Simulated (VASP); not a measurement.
Wanted: the native input for a VASP 6.6.1 run.

```
Task                    : single point
Functional              : PBE
Potentials or basis     : VASP PAW PBE potentials, release 64 (Nd, Se)
Cutoff                  : 520 eV
k mesh                  : 4 × 4 × 4
Occupations             : fermi-dirac, width 0.0521 eV
Spin                    : no spin polarisation
Dipole correction       : no
k mesh for the DOS      : 6 × 6 × 6
Occupations for the DOS : tetrahedron
Further INCAR settings  : ALGO = Normal; EDIFF = 1e-06; NBANDS = 35
```

Crystal: NdSe2.

```
Nd Se
1.0
     0.00000    4.15489    4.15489
     4.15489    0.00000    4.15489
     4.15489    4.15489    0.00000
Nd Se
2 4
Cartesian
  0.0000 0.0000 0.0000
  2.0774 2.0774 2.0774
  5.1936 5.1936 5.1936
  5.1936 3.1162 3.1162
  3.1162 3.1162 5.1936
  3.1162 5.1936 3.1162
```

One way to write it, as run:

POSCAR

```
NdSe2
1.0
    0.0000000000      4.1548930000      4.1548930000
    4.1548930000      0.0000000000      4.1548930000
    4.1548930000      4.1548930000      0.0000000000
Nd Se
2 4
Direct
    0.0000000000      0.0000000000      0.0000000000
    0.2500000000      0.2500000000      0.2500000000
    0.6250000000      0.6250000000      0.6250000000
    0.1250000000      0.6250000000      0.6250000000
    0.6250000000      0.6250000000      0.1250000000
    0.6250000000      0.1250000000      0.6250000000
```

INCAR.step1

```
SYSTEM = NdSe2
PREC = Accurate ; ENCUT = 520
EDIFF = 1E-6 ; ISMEAR = -1
SIGMA = 0.0521 ; LREAL = .False.
LASPH = .True. ; NELM = 200
ALGO = Normal ; ISIF = 2
LWAVE = .False. ; LCHARG = .True.
LMAXMIX = 6 ; GGA = PE
NBANDS = 35 ; GGA_COMPAT = .False.
NEDOS = 2001 ; LORBIT = 11
```

KPOINTS.step1

```
regular mesh
0
Gamma
  4 4 4
  0 0 0
```

INCAR.step2

```
SYSTEM = NdSe2
PREC = Accurate ; ENCUT = 520
EDIFF = 1E-6 ; ISMEAR = -5
SIGMA = 0.0521 ; LREAL = .False.
LASPH = .True. ; NELM = 200
ALGO = Normal ; ISIF = 2
LWAVE = .False. ; LCHARG = .False.
LMAXMIX = 6 ; GGA = PE
LORBIT = 11 ; NBANDS = 35
NEDOS = 1001 ; ICHARG = 11
GGA_COMPAT = .False.
```

KPOINTS.step2

```
regular mesh
0
Gamma
  6 6 6
  0 0 0
```

Potentials or basis: VASP PAW PBE potentials, release 64 (Nd, Se).

The run is started by

```bash
$ cat potpaw_PBE.64/Nd/POTCAR potpaw_PBE.64/Se/POTCAR > POTCAR
$ cp INCAR.step1 INCAR
$ cp KPOINTS.step1 KPOINTS
$ mpirun -np 1 vasp_std > vasp.out
$ cp INCAR.step2 INCAR
$ cp KPOINTS.step2 KPOINTS
$ mpirun -np 1 vasp_std > vasp.out
```

Results of the run:

The valence electrons inside the program's atomic spheres are Nd 11.18; Se 3.72.

Caveat: the run has no spin polarisation.

Run time: 12 min on 1 thread of Intel(R) Xeon(R) Processor (Emerald Rapids), with other jobs on the host, peak memory 0.34 GiB.
